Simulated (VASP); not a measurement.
Set up this calculation in VASP 6.6.1, as the native input.

| Item | Value |
| --- | --- |
| Task | relaxation of shape and atoms at fixed volume |
| Functional | PBE |
| Potentials or basis | VASP PAW PBE potentials, release 64 (Al, Fe, Co) |
| Cutoff | 600 eV |
| k mesh | 12 × 12 × 8 |
| Occupations | gaussian, width 0.1 eV |
| Spin | no spin polarisation |
| Dipole correction | no |
| Further INCAR settings | ALGO = Fast; EDIFF = 1e-07; IBRION = 2; EDIFFG = -0.01; NSW = 50; ISIF = 4 |

The structure of Al3FeCo2 lies in POSCAR:

```
Al3FeCo2
1.0
    3.9983039440      0.0000000000      0.0000000000
   -1.9991519720      3.4626327876      0.0000000000
    0.0000000000      0.0000000000      4.8940294349
Al Fe Co
3 1 2
Direct
    0.0000000000      0.0000000000      0.0000000000
    0.6666666667      0.3333333333      0.3343567781
    0.3333333333      0.6666666667      0.6656432219
    0.0000000000      0.0000000000      0.5000000000
    0.3333333333      0.6666666667      0.1654328475
    0.6666666667      0.3333333333      0.8345671525
```

One way to write it, as run:

INCAR

```
PREC     = Accurate       # precision mode
ENCUT    = 600            # plane-wave cutoff, eV
EDIFF    = 1E-7           # SCF threshold, eV
ISMEAR   = 0              # smearing method
SIGMA    = 0.1            # smearing width, eV
LREAL    = F              # projectors in reciprocal space
LASPH    = T              # aspherical terms in the spheres
NELM     = 100            # most SCF steps
ALGO     = Fast           # electronic algorithm
ISIF     = 4              # what is computed and relaxed
LWAVE    = F              # write WAVECAR
LCHARG   = F              # write CHGCAR
GGA      = PE             # functional
IBRION   = 2              # ionic algorithm
NSW      = 50             # ionic steps
EDIFFG   = -0.01          # ionic threshold
```

KPOINTS

```
Automatic mesh
0
Gamma
  12 12 8
```

Potentials or basis: VASP PAW PBE potentials, release 64 (Al, Fe, Co).

The run is started by

```sh
$ cat potpaw_PBE.64/Al/POTCAR potpaw_PBE.64/Fe/POTCAR potpaw_PBE.64/Co/POTCAR > POTCAR
$ mpirun -np 1 vasp_std > vasp.out
```

Results of the run:

The energy gained by relaxing is 0.0 meV/atom and the ionic steps are 2. The pressure after relaxing is 5.7 GPa. The band gap on the k mesh is zero (an odd number of electrons rules out a gap without spin polarisation).

Caveat: the run has no spin polarisation.

Run time: 12 min on 1 thread of Intel Xeon 8259CL (shared host), peak memory 0.4 GiB.
